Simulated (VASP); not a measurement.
# SiW (CsCl type): single point with PBE

The system is SiW (CsCl type).

```xyz
2
Lattice="3.0571 0.0000 0.0000 0.0000 3.0571 0.0000 0.0000 0.0000 3.0571" Properties=species:S:1:pos:R:3 pbc="T T T"
W     0.0000    0.0000    0.0000
Si    1.5285    1.5285    1.5285
```

| Quantity | Value |
| --- | --- |
| Program | VASP 6.6.1 |
| Task | single point |
| Functional | PBE |
| Potentials or basis | VASP PAW PBE potentials, release 64 (W_sv, Si) |
| Cutoff | 500 eV |
| k mesh | 11 × 11 × 11 |
| Occupations | fermi-dirac, width 0.28 eV |
| Spin | no spin polarisation |
| Dipole correction | no |
| Further INCAR settings | ALGO = Normal; EDIFF = 1e-06; NBANDS = 16 |

- Pressure: 1.4 GPa
- Band gap on the k mesh: zero (bands 9 and 10 overlap by 2.91 eV)

Levels at points of the mesh, in eV from the Fermi level:
```tsv
k point	band 6	band 7	band 8	band 9	band 10	band 11	band 12	band 13
(0.00, 0.00, 0.00)	-3.65	-3.65	1.83	1.83	1.83	2.46	2.46	2.46
```

Wall time 9.3 s on 1 thread of Intel(R) Xeon(R) Processor (Emerald Rapids), on a shared host, peak memory 0.15 GiB.

Caveat: so wide a smearing shifts energies and pressures; spin-orbit coupling is left out, which moves the levels of the heavy elements.
